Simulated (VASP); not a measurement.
Input of a VASP 6.6.1 run:

The input POSCAR:

```
BP
1.0
    0.0000000000      2.2683156724      2.2683156724
    2.2683156724      0.0000000000      2.2683156724
    2.2683156724      2.2683156724      0.0000000000
B P
1 1
Direct
    0.0000000000      0.0000000000      0.0000000000
    0.2500000000      0.2500000000      0.2500000000
```

Contents of INCAR.step1:

```
ALGO = Normal
EDIFF = 1E-5
ENCUT = 460
GGA = PE
GGA_COMPAT = F
ISIF = 2
ISMEAR = 0
LASPH = T
LCHARG = F
LREAL = F
LWAVE = T
NBANDS = 11
NELM = 120
PREC = Accurate
SIGMA = 0.01
```

INCAR.step2

```
AEXX = 0.5
ALGO = Normal
EDIFF = 1E-6
ENCUT = 460
GGA_COMPAT = F
ISIF = 2
ISMEAR = 0
ISTART = 1
LASPH = T
LCHARG = F
LHFCALC = T
LMIXTAU = T
LREAL = F
LWAVE = F
METAGGA = R2SCAN
NBANDS = 11
NELM = 120
PREC = Accurate
PRECFOCK = Normal
SIGMA = 0.01
```

File KPOINTS:

```
k-points
0
Gamma
  4 4 4
```

Potentials or basis: VASP PAW PBE potentials, release 64 (B, P).

Command:

```bash
$ cat potpaw_PBE.64/B/POTCAR potpaw_PBE.64/P/POTCAR > POTCAR
$ cp INCAR.step1 INCAR
$ mpirun -np 1 vasp_std > vasp.out
$ cp INCAR.step2 INCAR
$ mpirun -np 1 vasp_std > vasp.out
```

**Question.** Estimate the band gap on the k mesh.

**Answer.** 4.48 eV (least direct gap 6.93 eV).

**Question.** Predict the pressure.

**Answer.** -4.1 GPa.

Caveat: the k points lie up to 0.60 Å⁻¹ apart; the PAW data sets were made with another functional, which shifts forces and pressure a little. A k mesh can miss the band edges.

Cost: the r2SCAN50 single point behind this (2 atoms in its input) took 1.7 min on one MPI rank of Intel Xeon 8481C. The host was shared with other jobs, which can slow a run.
